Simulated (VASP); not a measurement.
# ZnSe (Imm2) in VASP: notebook

ZnSe is run at these levels: LDA; tasks: relaxation of the atoms.

Program: VASP 6.6.1. These are calculated values, not measurements. Logs are shortened: lines on timing, memory, paths and dates and some standing lists are left out, and cuts for length are marked.

**1. The cell of the first run**

The structure is orthorhombic, space group Imm2 (No. 44). Conventional cell: a = 3.907 Å, b = 3.976 Å, c = 5.623 Å, α = 90.00°, β = 90.00°, γ = 90.00°. Within 3.2 Å of Zn (site symmetry mm2) lie 4 Se at 2.42 to 2.43 Å. Within 3.2 Å of Se (site symmetry mm2) lie 4 Zn at 2.42 to 2.43 Å.

**2. Relaxation of the atoms, LDA (strained cell)**

File INCAR:

```
SYSTEM = ZnSe
  PREC = Accurate
  ENCUT = 450
  EDIFF = 1E-7
  ISMEAR = 0
  SIGMA = 0.02
  LREAL = .FALSE.
  LASPH = .TRUE.
  NELM = 120
  ALGO = Normal
  ISIF = 2
  LWAVE = .FALSE.
  LCHARG = .FALSE.
  IBRION = 2
  NSW = 60
  EDIFFG = -0.002
  GGA_COMPAT = .FALSE.
  NELMIN = 4
```

File KPOINTS:

```
regular mesh
0
G
  8 8 8
  0 0 0
```

File POSCAR:

```
ZnSe
1.0
   -0.0243521590      2.7871609877      2.8115131467
    2.7871609877     -0.0243521590      2.8115131467
    2.7628088287      2.7628088287      0.0000000000
Zn Se
1 1
Direct
   -0.0014856289     -0.0014856289      0.0014856289
    0.2514856289      0.2514856289      0.2485143711
```

Potentials or basis: VASP PAW LDA potentials, release 64 (Zn, Se).

Command:

```sh
> cat potpaw_LDA.64/Zn/POTCAR potpaw_LDA.64/Se/POTCAR > POTCAR
> mpirun -np 1 vasp_std > vasp.out
```

OUTCAR:

```text
SYSTEM = ZnSe
   PREC = Accurate
   ENCUT = 450
   EDIFF = 1E-7
   ISMEAR = 0
   LREAL = .FALSE.
   LASPH = .TRUE.
   NELM = 120
   ISIF = 2
   IBRION = 2
   NSW = 60
   EDIFFG = -0.002
   NELMIN = 4

 ion  position               nearest neighbor table
   1  0.999  0.999  0.001-   2 2.42   2 2.42   2 2.43   2 2.43
   2  0.251  0.251  0.249-   1 2.42   1 2.42   1 2.43   1 2.43

  LATTYP: Found a body centered orthorhombic cell.
 ALAT       =     3.9072017158
 B/A-ratio  =     1.0176285516
 C/A-ratio  =     1.4391440991

  Lattice vectors:

 A1 = (   0.0243521590,  -2.7871609877,  -2.8115131467)
 A2 = (  -0.0243521590,   2.7871609877,  -2.8115131467)
 A3 = (   2.7871609877,  -0.0243521590,   2.8115131467)

Analysis of symmetry for initial positions (statically):
=====================================================================
 Subroutine PRICEL returns:
 Original cell was already a primitive cell.

 Routine SETGRP: Setting up the symmetry group for a
 body centered orthorhombic supercell.

 Subroutine GETGRP returns: Found  4 space group operations
 (whereof  4 operations were pure point group operations)
 out of a pool of  8 trial point group operations.

The static configuration has the point symmetry C_2v.

Analysis of symmetry for dynamics (positions and initial velocities):
=====================================================================
 Subroutine PRICEL returns:
 Original cell was already a primitive cell.

 Routine SETGRP: Setting up the symmetry group for a
 body centered orthorhombic supercell.

 Subroutine GETGRP returns: Found  4 space group operations
 (whereof  4 operations were pure point group operations)
 out of a pool of  8 trial point group operations.

The dynamic configuration has the point symmetry C_2v.

 Subroutine INISYM returns: Found  4 space group operations
 (whereof  4 operations are pure point group operations),
 and found     1 'primitive' translations

----------------------------------------------------------------------------------------

                                     Primitive cell

[... 153 lines left out ...]
  energy-cutoff  :      450.00
  volume of cell :       43.68
      direct lattice vectors                 reciprocal lattice vectors
    -0.024352159  2.787160988  2.811513147    -0.177840179  0.177840179  0.177840179
     2.787160988 -0.024352159  2.811513147     0.177840179 -0.177840179  0.177840179
     2.762808829  2.762808829  0.000000000     0.180975243  0.180975243 -0.177840179

 POSITION                                       TOTAL-FORCE (eV/Angst)
 -----------------------------------------------------------------------------------
      2.76281      2.76281      5.61467        -0.000000     -0.000000     -0.003595
      1.38140      1.38140      1.41411         0.000000      0.000000      0.003595
 -----------------------------------------------------------------------------------
    total drift:                                0.000001      0.000001     -0.000430

  FREE ENERGIE OF THE ION-ELECTRON SYSTEM (eV)
  ---------------------------------------------------
  free  energy   TOTEN  =        -7.3690586796 eV

  energy  without entropy=       -7.3690586796  energy(sigma->0) =       -7.36905868

--------------------------------------- Ionic step        2  -------------------------------------------

 number of electron      18.0000002 magnetization

 Free energy of the ion-electron system (eV)
  ---------------------------------------------------
  ext. energy  EPLUGINS =         0.00000000
  ---------------------------------------------------
  free energy    TOTEN  =        -7.36905960 eV

  energy without entropy =       -7.36905960  energy(sigma->0) =       -7.36905960

 E-fermi :   2.0739     XC(G=0):  -9.8829

 val. band max:        1.9445242197   @ k =   0.0000   0.0000   0.0000
 cond. band min:       3.1116470111   @ k =   0.0000   0.0000   0.0000
 fundamental gap:      1.1671227914
 Fermi energy:         2.0739445573

 k-point     1 :       0.0000    0.0000    0.0000
  band No.  band energies     occupation
      1     -11.6836      2.00000
      2      -4.9603      2.00000
      3      -4.9596      2.00000
      4      -4.9505      2.00000
      5      -4.5616      2.00000
      6      -4.5591      2.00000
      7       1.8354      2.00000
      8       1.8524      2.00000
      9       1.9445      2.00000
     10       3.1116      0.00000
     11       7.4577      0.00000
     12       7.5742      0.00000
     13       7.6770      0.00000
[... 354 lines left out ...]
  band No.  band energies     occupation
      1     -11.3131      2.00000
      2      -4.9533      2.00000
      3      -4.8871      2.00000
      4      -4.8818      2.00000
      5      -4.5784      2.00000
      6      -4.5462      2.00000
      7      -0.8915      2.00000
      8       0.9818      2.00000
      9       1.0856      2.00000
     10       5.3489      0.00000
     11       6.7631      0.00000
     12       8.7225      0.00000
     13       8.8927      0.00000

 [... further k-points ...]

------------------------ aborting loop because EDIFF is reached ----------------------------------------

  FORCE on cell =-STRESS in cart. coord.  units (eV):
  Direction    XX          YY          ZZ          XY          YZ          ZX
  --------------------------------------------------------------------------------------
  -------------------------------------------------------------------------------------
  Total       -0.1298731     -0.1298731     -0.2247076      0.2051441      0.0000000      0.0000000
  in kB       -4.7639670     -4.7639670     -8.2426592      7.5250368      0.0000000      0.0000000
  external PRESSURE =      -5.9235311 kB  Pullay stress =       0.0000000 kB

 VOLUME and BASIS-vectors are now :
 -----------------------------------------------------------------------------
  energy-cutoff  :      450.00
  volume of cell :       43.68
      direct lattice vectors                 reciprocal lattice vectors
    -0.024352159  2.787160988  2.811513147    -0.177840179  0.177840179  0.177840179
     2.787160988 -0.024352159  2.811513147     0.177840179 -0.177840179  0.177840179
     2.762808829  2.762808829  0.000000000     0.180975243  0.180975243 -0.177840179

 POSITION                                       TOTAL-FORCE (eV/Angst)
 -----------------------------------------------------------------------------------
      2.76281      2.76281      5.61450        -0.000000     -0.000000     -0.001472
      1.38140      1.38140      1.41428         0.000000      0.000000      0.001472
 -----------------------------------------------------------------------------------
    total drift:                                0.000001      0.000001     -0.000367

  FREE ENERGIE OF THE ION-ELECTRON SYSTEM (eV)
  ---------------------------------------------------
  free  energy   TOTEN  =        -7.3690596016 eV

  energy  without entropy=       -7.3690596016  energy(sigma->0) =       -7.36905960

 reached required accuracy - stopping structural energy minimisation
```

Wall time 85 s (1 thread of Oxide Virtual Turin-like, shared host); peak memory 0.14 GiB.

What came out:

* Free energy: -7.3691 eV
* Energy gained by relaxing: 0.0 meV/atom
* Ionic steps: 2
* Pressure after relaxing: -0.6 GPa
* Band gap on the k mesh: 1.17 eV

Final structure:
```xyz
2
Lattice="-0.0244 2.7872 2.8115 2.7872 -0.0244 2.8115 2.7628 2.7628 0.0000" Properties=species:S:1:pos:R:3 pbc="T T T"
Zn    2.7628    2.7628    5.6145
Se    1.3814    1.3814    1.4143
```

Caveat: the cell differs from its parent crystal (strained cell).

**3. Relaxation of the atoms, LDA (strained cell)**

File INCAR:

```
SYSTEM = ZnSe
ALGO = Normal
EDIFF = 1E-7
EDIFFG = -0.002
ENCUT = 450
GGA = CA
GGA_COMPAT = .FALSE.
IBRION = 2
ISIF = 2
ISMEAR = 0
LASPH = .TRUE.
LCHARG = .FALSE.
LREAL = .FALSE.
LWAVE = .FALSE.
NELM = 120
NELMIN = 4
NSW = 60
PREC = Accurate
SIGMA = 0.02
```

File KPOINTS:

```
k-points
0
G
  8 8 8
  0 0 0
```

File POSCAR:

```
ZnSe
1.0
   -0.0222694111      2.7892437357      2.8115131467
    2.7892437357     -0.0222694111      2.8115131467
    2.7669743246      2.7669743246      0.0000000000
Zn Se
1 1
Direct
    0.0000000000      0.0000000000      0.0000000000
    0.2500000000      0.2500000000      0.2500000000
```

Potentials or basis: VASP PAW LDA potentials, release 64 (Zn, Se).

Command:

```sh
> cat potpaw_LDA.64/Zn/POTCAR potpaw_LDA.64/Se/POTCAR > POTCAR
> mpirun -np 1 vasp_std > vasp.out
```

Run time: 80 s. Hardware: 1 thread of Oxide Virtual Turin-like, shared host; peak memory 0.14 GiB.

Results (log left out):

```yaml
Free_energy: -7.3692 eV
Energy_gained_by_relaxing: 0.4 meV/atom
Ionic_steps: 3
Pressure_after_relaxing: -0.7 GPa
Band_gap_on_the_k_mesh: 1.17 eV
```

Stress tensor (GPa, compression positive):
```
-0.59  0.68  0.00
 0.68 -0.59  0.00
 0.00  0.00 -0.91
```

Step by step:
```tsv
step	energy change (eV)	largest force (eV/Å)	pressure (GPa)
1	0.0000	0.0959	-0.68
2	-0.0006	0.0395	-0.69
3	-0.0008	0.0001	-0.70
```

Final structure:
```xyz
2
Lattice="-0.0223 2.7892 2.8115 2.7892 -0.0223 2.8115 2.7670 2.7670 0.0000" Properties=species:S:1:pos:R:3 pbc="T T T"
Zn    2.7670    2.7670    5.6152
Se    1.3835    1.3835    1.4136
```

Levels at points of the mesh, in eV from the valence-band top:
```
           k point  band 7  band 8  band 9  band 10  band 11  band 12
(0.00, 0.00, 0.00)   -0.10   -0.08    0.00     1.17     5.53     5.63
(0.50, 0.00, 0.00)   -5.63   -1.02   -0.91     2.44     6.21     6.32
(0.50, 0.50, 0.00)   -5.10   -2.47   -2.29     2.66     3.34    10.71
(0.00, 0.00, 0.50)   -5.59   -1.03   -1.02     2.32     6.16     6.19
(0.50, 0.00, 0.50)   -5.05   -2.43   -2.42     2.64     3.23    10.74
```

Caveat: the cell differs from its parent crystal (strained cell).
